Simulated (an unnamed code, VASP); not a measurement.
Two plane-wave programs on SiNi3

```
Ni Si
1.0
     3.54200    0.00000    0.00000
     0.00000    3.54200    0.00000
     0.00000    0.00000    3.54200
Ni Si
3 1
Direct
  0.50000 0.50000 0.00000
  0.50000 0.00000 0.50000
  0.00000 0.50000 0.50000
  0.00000 0.00000 0.00000
```

Alike in both runs: functional revPBE; k mesh 8 × 8 × 8; occupations fermi-dirac, width 0.05 eV; collinear spin.

|  | VASP | unnamed code |
| --- | --- | --- |
| version | VASP 6.6.1 | unnamed code |
| potentials or method | VASP PAW PBE potentials, release 64 (Ni_sv_GW, Si) | unnamed-code PAW |
| plane-wave cutoff (eV) | 690 | 420 |
| valence electrons in the cell | 58 | 58 |
| task | single point | band structure |

VASP gave:

- gap on the k mesh at the Fermi level (eV): none
- pressure (GPa): -3.4
- net moment per atom (μB): 0.00

**Question.** Which values does the unnamed code return?

**Answer.** gap on the k mesh at the Fermi level (eV): none; pressure (GPa): -2.7; net moment per atom (μB): 0.00.

VASP's potentials were made for PBE, not for revPBE. A gap of «none» marks a metal or a gap that the smearing closes.

Time and hardware:

|  | VASP | unnamed code |
| --- | --- | --- |
| wall time | not given | 12 s |
| run on | 1 core | 2 threads |
| processor | Intel Xeon 6975P-C (Granite Rapids) | Intel Xeon at 2.7 GHz |
| launch command | `mpirun -np 1 vasp_std > vasp.out` | `dft run input.yaml --threads 2 --pin off --max-ram 5632MiB --backend cpu --events-out ev --progress --plain --runs-dir out` |

Each run was timed once on a shared host, so it is rough. A run may also have computed things that aren't shown. The unnamed code was a development build.
